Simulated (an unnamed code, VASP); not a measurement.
**TlBr in VASP and in the unnamed code**

```
Tl Br
1.0
     4.03237    0.00000    0.00000
     0.00000    4.03237    0.00000
     0.00000    0.00000    4.03237
Tl Br
1 1
Direct
  0.00000 0.00000 0.00000
  0.50000 0.50000 0.50000
```

Alike in both runs: task single point; functional LDA; k mesh 7 × 7 × 7; occupations fermi-dirac, width 0.05 eV; no spin polarisation.

|  | VASP | unnamed code |
| --- | --- | --- |
| version | VASP 6.6.1 | unnamed code |
| potentials or method | VASP PAW LDA potentials, release 64 (Tl_d, Br) | unnamed-code PAW |
| plane-wave cutoff (eV) | 500 | 420 |
| valence electrons in the cell | 20 | 20 |

```csv
,VASP,unnamed code,unnamed code less VASP
gap on the k mesh at the Fermi level (eV),2.17,2.18,+0.014
least direct gap on the mesh (eV),2.17,2.18,+0.014
pressure (GPa),-3.4,-3.4,-0.01
```

LDA's correlation is that of Perdew and Zunger in VASP and of Perdew and Wang (1992) in the unnamed code.

Neither program's run includes spin-orbit coupling. Noted on the unnamed code's run: odd divisions of the mesh miss points on the zone boundary, where band edges often lie, so the gap on the mesh can be too wide.

Time and hardware:

|  | VASP | unnamed code |
| --- | --- | --- |
| wall time | not given | 1.3 s |
| run on | 1 core | 1 thread |
| processor | Intel Xeon 8259CL | Intel Xeon at 2.3 GHz |
| launch command | `mpirun -np 1 vasp_std > vasp.out` | `dft run input.yaml --threads 1 --pin off --max-ram 3584MiB --backend cpu --events-out ev --progress --plain --runs-dir out` |

Each time is that of a single run on a host shared with other jobs, which can slow it. A time includes anything else that the run computed. The unnamed code was a development build.
